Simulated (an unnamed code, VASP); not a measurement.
# One calculation of Bi2Te3, two programs

```
Bi Te
1.0
     2.12721    1.22815   10.16567
    -2.12721    1.22815   10.16567
     0.00000   -2.45629   10.16567
Bi Te
2 3
Direct
  0.40000 0.40000 0.40000
  0.60000 0.60000 0.60000
  0.00000 0.00000 0.00000
  0.20950 0.20950 0.20950
  0.79050 0.79050 0.79050
```

Change from the starting cell: equal xx and yy strain of -3 %.

Alike in both runs: task single point; functional PBE; k mesh 7 × 7 × 7; occupations fermi-dirac, width 0.08 eV; no spin polarisation.

```csv
,VASP,unnamed code
version,VASP 6.6.1,unnamed code
potentials or method,"VASP PAW PBE potentials, release 64 (Bi_d, Te), cutoff 520 eV","all-electron LAPW, scalar-relativistic"
```

```csv
,VASP,unnamed code,unnamed code less VASP
pressure (GPa),5.6,5.7,+0.04
"traceless stress, the component that is largest in VASP (GPa)",-0.64,-0.64,-0.002
rms of the force components (eV/Å),0.128,0.122,-0.0065
```

Atom by atom the forces differ by 0.007 eV/Å (rms over components). The unnamed code ran all-electron here, and VASP with PAW potentials.

Spin-orbit coupling is off throughout.

Run times:

- unnamed code: 74 s of wall time on 2 threads of an Arm Neoverse V2, started by `dft run input.yaml --threads 2 --pin off --max-ram 6144MiB --backend cpu --events-out ev --progress --plain --runs-dir out`.

Each time is that of a single run on a host shared with other jobs, which can slow it. A run may also have computed things that aren't shown. The unnamed code was a development build. These times show the scale of the cost.
